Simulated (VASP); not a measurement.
# Si2Ge3: relaxation of cell and atoms with PBE

Crystal: Si2Ge3.

```xyz
10
Lattice="3.7082 0.0000 0.0000 -1.8541 3.2114 0.0000 0.0000 0.0000 16.1580" Properties=species:S:1:pos:R:3 pbc="T T T"
Si    0.0000    2.1409   10.4599
Si    0.0000    2.1409   13.7771
Si    1.8541    1.0705    2.3809
Si    1.8541    1.0705    5.6981
Ge    0.0000    2.1409    0.9899
Ge    0.0000    2.1409    4.0395
Ge    0.0000    2.1409    7.0892
Ge    1.8541    1.0705    9.0689
Ge    1.8541    1.0705   12.1185
Ge    1.8541    1.0705   15.1682
```

```
Program                : VASP 6.6.1
Task                   : relaxation of cell and atoms
Functional             : PBE
Potentials or basis    : VASP PAW PBE potentials, release 64 (Si, Ge_d)
Cutoff                 : 600 eV
k mesh                 : 12 × 12 × 4
Occupations            : gaussian, width 0.1 eV
Spin                   : no spin polarisation
Dipole correction      : no
Further INCAR settings : ALGO = Fast; EDIFF = 1e-06; IBRION = 2; EDIFFG = -0.01; NSW = 100; ISIF = 3
```

The relaxed volume is 19.26 Å³/atom. The relaxed cell is a = 3.701 Å, b = 3.701 Å, c = 16.235 Å, α = 90.00°, β = 90.00°, γ = 120.00°, the space group after relaxing (to 0.1 Å) is P6_3/mmc (No. 194) and the energy gained by relaxing is 0.2 meV/atom. The ionic steps are 10 and the pressure after relaxing is 0.0 GPa. The largest force after relaxing is 0.008 eV/Å. The band gap on the k mesh is zero (bands 50 and 51 overlap by 3.04 eV).

Forces on the atoms (eV/Å):
```
Si   0.000  0.000  0.008
Si   0.000  0.000 -0.008
Si   0.000  0.000  0.008
Si   0.000  0.000 -0.008
Ge   0.000  0.000  0.005
Ge   0.000  0.000  0.000
Ge   0.000  0.000 -0.005
Ge   0.000  0.000  0.005
Ge   0.000  0.000  0.000
Ge   0.000  0.000 -0.005
```

The path:
```
step  energy change (eV)  largest force (eV/Å)  pressure (GPa)  volume (Å³)
   1              0.0000                0.0153            0.07       192.42
   2             -0.0016                0.0118            0.01       192.64
   3             -0.0018                0.0146           -0.01       192.72
   4             -0.0017                0.0233           -0.09       192.87
   5             -0.0018                0.0170           -0.07       192.78
   6             -0.0018                0.0167           -0.06       192.77
   7             -0.0019                0.0106            0.04       192.58
   8             -0.0019                0.0106            0.10       192.57
   9             -0.0019                0.0107            0.06       192.57
  10             -0.0020                0.0081            0.00       192.60
```

Final structure:
```yaml
crystal:
  lattice:
    - [3.70109, 0.00000, 0.00000]
    - [-1.85054, 3.20524, 0.00000]
    - [0.00000, 0.00000, 16.23546]
  atoms:
    - { symbol: Si, position: [0.33333, 0.66667, 0.64751] }
    - { symbol: Si, position: [0.33333, 0.66667, 0.85249] }
    - { symbol: Si, position: [0.66667, 0.33333, 0.14751] }
    - { symbol: Si, position: [0.66667, 0.33333, 0.35249] }
    - { symbol: Ge, position: [0.33333, 0.66667, 0.06136] }
    - { symbol: Ge, position: [0.33333, 0.66667, 0.25000] }
    - { symbol: Ge, position: [0.33333, 0.66667, 0.43864] }
    - { symbol: Ge, position: [0.66667, 0.33333, 0.56136] }
    - { symbol: Ge, position: [0.66667, 0.33333, 0.75000] }
    - { symbol: Ge, position: [0.66667, 0.33333, 0.93864] }
```

Levels at points of the mesh, in eV from the Fermi level:
```
           k point  band 46  band 47  band 48  band 49  band 50  band 51  band 52  band 53  band 54  band 55
(0.00, 0.00, 0.00)     0.22     0.22     1.10     1.10     1.17     1.39     2.33     2.33     2.72     2.81
(0.50, 0.00, 0.00)    -2.01    -1.77    -1.44    -1.31    -0.71     0.04     0.40     0.55     0.87     0.99
(0.00, 0.00, 0.50)     0.67     0.67     0.67     0.77     0.77     1.93     1.93     2.88     2.88     2.88
(0.50, 0.00, 0.50)    -2.31    -1.28    -1.28    -1.24    -1.24    -0.05    -0.05     1.15     1.15     1.38
```

It took 39 min on 4 MPI ranks on Oxide Virtual Turin-like Processor, on a shared host, peak memory 0.77 GiB a rank.
